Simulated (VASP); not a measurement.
# Ti3AlB3 (P4/mmm) in VASP: single point with PBE

Aim: the single point of Ti3AlB3 with PBE.

Program: VASP 6.6.1. These are calculated values, not measurements. Logs are shortened: lines on timing, memory, paths and dates and some standing lists are left out, and cuts for length are marked.

## (1) The cell of the first run

Symmetry: P4/mmm, No. 123, tetragonal system. The conventional cell has a = 3.179 Å, b = 3.179 Å, c = 8.706 Å, α = 90.00°, β = 90.00°, γ = 90.00°. Ti (site symmetry 4mm) has 5 B at 2.25 Å and 4 Al at 3.08 Å and 8 Ti at 3.18 Å within 3.2 Å. Within 3.0 Å of Ti (site symmetry 4/mmm) lie 6 B at 2.25 to 2.28 Å. Al (site symmetry 4/mmm) has 2 B at 2.08 Å within 2.7 Å. B (site symmetry 4mm) has 1 Al at 2.08 Å and 5 Ti at 2.25 to 2.28 Å within 2.7 Å. B (site symmetry 4/mmm) has 6 Ti at 2.25 Å within 3.0 Å.

The cell was generated, and may not be a known phase.

## (2) Single point, PBE

Contents of INCAR:

```
SYSTEM = Ti3AlB3
PREC = Accurate
ENCUT = 500
EDIFF = 1E-6
ISMEAR = 0
SIGMA = 0.2
LREAL = .FALSE.
LASPH = .TRUE.
NELM = 120
ALGO = Normal
ISIF = 2
LWAVE = .FALSE.
LCHARG = .TRUE.
GGA = PE
LELF = .TRUE.
LVHAR = .TRUE.
NBANDS = 33
GGA_COMPAT = .FALSE.
```

Contents of KPOINTS:

```
regular mesh
0
G
  5 5 2
  0 0 0
```

Contents of POSCAR:

```
Ti3AlB3
1.0
    3.1790452270      0.0000000000      0.0000000000
    0.0000000000      3.1790452270      0.0000000000
    0.0000000000      0.0000000000      8.7055759528
Ti Al B
3 1 3
Direct
    0.5000000000      0.5000000000      0.2584981445
    0.5000000000      0.5000000000      0.7415018555
    0.0000000000      0.0000000000      0.0000000000
    0.0000000000      0.0000000000      0.5000000000
    0.0000000000      0.0000000000      0.2615302486
    0.0000000000      0.0000000000      0.7384697514
    0.5000000000      0.5000000000      0.0000000000
```

Potentials or basis: VASP PAW PBE potentials, release 64 (Ti_sv, Al, B).

The run is started by

```bash
cat potpaw_PBE.64/Ti_sv/POTCAR potpaw_PBE.64/Al/POTCAR potpaw_PBE.64/B/POTCAR > POTCAR
mpirun -np 1 vasp_std > vasp.out
```

OUTCAR:

```text
SYSTEM = Ti3AlB3
   PREC = Accurate
   ENCUT = 500
   EDIFF = 1E-6
   ISMEAR = 0
   LREAL = .FALSE.
   LASPH = .TRUE.
   NELM = 120
   ISIF = 2
   GGA = PE

 ion  position               nearest neighbor table
   1  0.500  0.500  0.258-   5 2.25   5 2.25   5 2.25   5 2.25   7 2.25   4 3.08   4 3.08   4 3.08
                             4 3.08
   2  0.500  0.500  0.742-   6 2.25   6 2.25   6 2.25   6 2.25   7 2.25   4 3.08   4 3.08   4 3.08
                             4 3.08
   3  0.000  0.000  0.000-   7 2.25   7 2.25   7 2.25   7 2.25   5 2.28   6 2.28
   4  0.000  0.000  0.500-   5 2.08   6 2.08   1 3.08   2 3.08   1 3.08   2 3.08   1 3.08   2 3.08
                             1 3.08   2 3.08
   5  0.000  0.000  0.262-   4 2.08   1 2.25   1 2.25   1 2.25   1 2.25   3 2.28
   6  0.000  0.000  0.738-   4 2.08   2 2.25   2 2.25   2 2.25   2 2.25   3 2.28
   7  0.500  0.500  0.000-   3 2.25   3 2.25   3 2.25   3 2.25   1 2.25   2 2.25

  LATTYP: Found a simple tetragonal cell.
 ALAT       =     3.1790452270
 C/A-ratio  =     2.7384246939

  Lattice vectors:

 A1 = (   3.1790452270,   0.0000000000,   0.0000000000)
 A2 = (   0.0000000000,   3.1790452270,   0.0000000000)
 A3 = (   0.0000000000,   0.0000000000,   8.7055759528)

Analysis of symmetry for initial positions (statically):
=====================================================================
 Subroutine PRICEL returns:
 Original cell was already a primitive cell.

 Routine SETGRP: Setting up the symmetry group for a
 simple tetragonal supercell.

 Subroutine GETGRP returns: Found 16 space group operations
 (whereof 16 operations were pure point group operations)
 out of a pool of 16 trial point group operations.

The static configuration has the point symmetry D_4h.

Analysis of symmetry for dynamics (positions and initial velocities):
=====================================================================
 Subroutine PRICEL returns:
 Original cell was already a primitive cell.

 Routine SETGRP: Setting up the symmetry group for a
 simple tetragonal supercell.

 Subroutine GETGRP returns: Found 16 space group operations
 (whereof 16 operations were pure point group operations)
 out of a pool of 16 trial point group operations.

The dynamic configuration has the point symmetry D_4h.

 Subroutine INISYM returns: Found 16 space group operations
 (whereof 16 operations are pure point group operations),
 and found     1 'primitive' translations

----------------------------------------------------------------------------------------

                                     Primitive cell

[... 93 lines left out ...]
   ISIF   =      2    stress and relaxation
   ISYM   =      2    0-nonsym 1-usesym 2-fastsym
   POTIM  = 0.5000    time-step for ionic-motion
   TEBEG  =    0.0;   TEEND  =   0.0 temperature during run
   PSTRESS=    0.0 pullay stress
   NELECT =      48.0000    total number of electrons
   NUPDOWN=      -1.0000    fix difference up-down
   EMIN   =  10.00;   EMAX   =-10.00  energy-range for DOS
   EFERMI =   0.00;   METHOD = LEGACY
   ISMEAR =     0;   SIGMA  =   0.20  broadening in eV -4-tet -1-fermi 0-gaus
   EFERMI_NEDOS =   21; number of points for ismear=-14 and -15
   IALGO  =     38    algorithm
   IMIX   =      4    mixing-type and parameters
     AMIX     =   0.40;   BMIX     =  1.00
     AMIX_MAG =   1.60;   BMIX_MAG =  1.00
  volume/ion in A,a.u.               =      12.57        84.82
  Fermi-wavevector in a.u.,A,eV,Ry     =   1.337699  2.527884 24.346776  1.789438
  Thomas-Fermi vector in A             =   2.466227
   LORBIT       =      0    0 simple, 1 ext, 2 COOP (PROOUT), +10 PAW based schemes
   GGA     = PE    functional components
   LHFCALC =     F    Hartree Fock is set to
   AEXX    =    0.0000 exact exchange contribution
   IVDW    =     0    specifies the selected vdW correction
   LEPSILON=     F    determine dielectric tensor
   LRPA    =     F    only Hartree local field effects (RPA)
 non-spin polarized calculation
 Gauss-broadening in eV      SIGMA  =   0.20
  energy-cutoff  :      500.00
  volume of cell :       87.98
 maximum number of plane-waves:      2248
 NGX is ok and might be reduce to    24
   NGX = 11   NGY = 11   NGZ = 31

 number of electron      47.9999995 magnetization

 Free energy of the ion-electron system (eV)
  ---------------------------------------------------
  ext. energy  EPLUGINS =         0.00000000
  ---------------------------------------------------
  free energy    TOTEN  =       -49.76208293 eV

  energy without entropy =      -49.66307636  energy(sigma->0) =      -49.71257964

 E-fermi :   7.2121     XC(G=0): -11.4446

 val. band max:        7.2092011227   @ k =   0.2000   0.2000   0.0000
 cond. band min:       7.2217688904   @ k =   0.2000   0.0000   0.5000
 fundamental gap:      0.0125677677
 Fermi energy:         7.2120957858

 k-point     1 :       0.0000    0.0000    0.0000
  band No.  band energies     occupation
      1     -48.9090      2.00000
      2     -48.9064      2.00000
      3     -48.7364      2.00000
      4     -25.3140      2.00000
      5     -25.2798      2.00000
      6     -25.0639      2.00000
[... 421 lines left out ...]
     32      10.7790      0.00000
     33      11.0383      0.00000

------------------------ aborting loop because EDIFF is reached ----------------------------------------

  FORCE on cell =-STRESS in cart. coord.  units (eV):
  Direction    XX          YY          ZZ          XY          YZ          ZX
  --------------------------------------------------------------------------------------
  -------------------------------------------------------------------------------------
  Total        0.0045872      0.0045872      0.0730537      0.0000000      0.0000000     -0.0000000
  in kB        0.0835356      0.0835356      1.3303382      0.0000000      0.0000000     -0.0000000
  external PRESSURE =       0.4991365 kB  Pullay stress =       0.0000000 kB

 VOLUME and BASIS-vectors are now :
 -----------------------------------------------------------------------------
  energy-cutoff  :      500.00
  volume of cell :       87.98
      direct lattice vectors                 reciprocal lattice vectors
     3.179045227  0.000000000  0.000000000     0.314559853  0.000000000  0.000000000
     0.000000000  3.179045227  0.000000000     0.000000000  0.314559853  0.000000000
     0.000000000  0.000000000  8.705575953     0.000000000  0.000000000  0.114868908

 POSITION                                       TOTAL-FORCE (eV/Angst)
 -----------------------------------------------------------------------------------
      1.58952      1.58952      2.25038         0.000000      0.000000      0.001125
      1.58952      1.58952      6.45520        -0.000000      0.000000     -0.001125
      0.00000      0.00000      0.00000        -0.000000     -0.000000      0.000000
      0.00000      0.00000      4.35279        -0.000000     -0.000000      0.000000
      0.00000      0.00000      2.27677        -0.000000     -0.000000      0.003218
      0.00000      0.00000      6.42880        -0.000000     -0.000000     -0.003218
      1.58952      1.58952      0.00000        -0.000000     -0.000000      0.000000
 -----------------------------------------------------------------------------------
    total drift:                                0.000000     -0.000000      0.000000

  FREE ENERGIE OF THE ION-ELECTRON SYSTEM (eV)
  ---------------------------------------------------
  free  energy   TOTEN  =       -49.7620829271 eV

  energy  without entropy=      -49.6630763622  energy(sigma->0) =      -49.71257964
```

OSZICAR:

```text
N       E                     dE             d eps       ncg     rms          rms(c)
DAV:   1     0.536843800077E+03    0.53684E+03   -0.22190E+04   792   0.159E+03
DAV:   2     0.598717253350E+01   -0.53086E+03   -0.51300E+03   808   0.484E+02
DAV:   3    -0.575097422087E+02   -0.63497E+02   -0.60453E+02  1276   0.147E+02
DAV:   4    -0.633410729975E+02   -0.58313E+01   -0.58066E+01  1200   0.388E+01
DAV:   5    -0.636176380470E+02   -0.27657E+00   -0.27651E+00  1136   0.727E+00    0.265E+01
DAV:   6    -0.502467932146E+02    0.13371E+02   -0.10066E+02  1176   0.644E+01    0.772E+00
DAV:   7    -0.506670746135E+02   -0.42028E+00   -0.20288E+01  1136   0.272E+01    0.805E+00
DAV:   8    -0.497519776766E+02    0.91510E+00   -0.46085E+00  1139   0.136E+01    0.380E+00
DAV:   9    -0.497568221631E+02   -0.48445E-02   -0.56271E-01  1195   0.491E+00    0.190E+00
DAV:  10    -0.497630906561E+02   -0.62685E-02   -0.12005E-01   967   0.240E+00    0.542E-01
DAV:  11    -0.497624818842E+02    0.60877E-03   -0.16860E-02  1244   0.784E-01    0.325E-01
DAV:  12    -0.497622637891E+02    0.21810E-03   -0.67498E-03  1170   0.695E-01    0.932E-02
DAV:  13    -0.497620908624E+02    0.17293E-03   -0.13141E-03  1083   0.302E-01    0.303E-02
DAV:  14    -0.497620855385E+02    0.53238E-05   -0.79134E-05  1141   0.651E-02    0.171E-02
DAV:  15    -0.497620835142E+02    0.20243E-05   -0.29821E-05  1093   0.329E-02    0.623E-03
DAV:  16    -0.497620829271E+02    0.58716E-06   -0.18212E-06   730   0.112E-02
   1 F= -.49762083E+02 E0= -.49712580E+02  d E =-.990066E-01
```

stdout:

```text
POSCAR found type information on POSCAR TiAlB
 POSCAR found :  3 types and       7 ions
 scaLAPACK will be used
 LDA part: xc-table for (Slater+PW92), standard interpolation
 POSCAR, INCAR and KPOINTS ok, starting setup
 FFT: planning ... GRIDC
 FFT: planning ... GRID_SOFT
 FFT: planning ... GRID
 WAVECAR not read
 entering main loop
```

It took 28 s on 1 thread of Intel Xeon Platinum 8375C at 2.90GHz (Ice Lake), shared host; peak memory 0.19 GiB.

Results:

- Free energy: -49.7621 eV
- Pressure: 0.0 GPa
- Largest force: 0.003 eV/Å
- Band gap on the k mesh: zero (bands 24 and 25 overlap by 2.25 eV)

Forces on the atoms (eV/Å):
```
Ti   0.000  0.000  0.001
Ti   0.000  0.000 -0.001
Ti   0.000  0.000  0.000
Al   0.000  0.000  0.000
B    0.000  0.000  0.003
B    0.000  0.000 -0.003
B    0.000  0.000  0.000
```

Stress tensor (GPa, compression positive):
```
0.01 0.00 0.00
0.00 0.01 0.00
0.00 0.00 0.13
```

Levels at points of the mesh, in eV from the Fermi level:
```csv
k point,band 23,band 24,band 25,band 26,band 27,band 28
"(0.00, 0.00, 0.00)",1.22,1.22,1.28,1.28,2.09,2.09
"(0.00, 0.00, 0.50)",1.22,1.41,1.41,1.72,1.72,1.78
```

Caveat: the k points lie up to 0.40 Å⁻¹ apart, too coarse for converged energies and pressures of a metal.
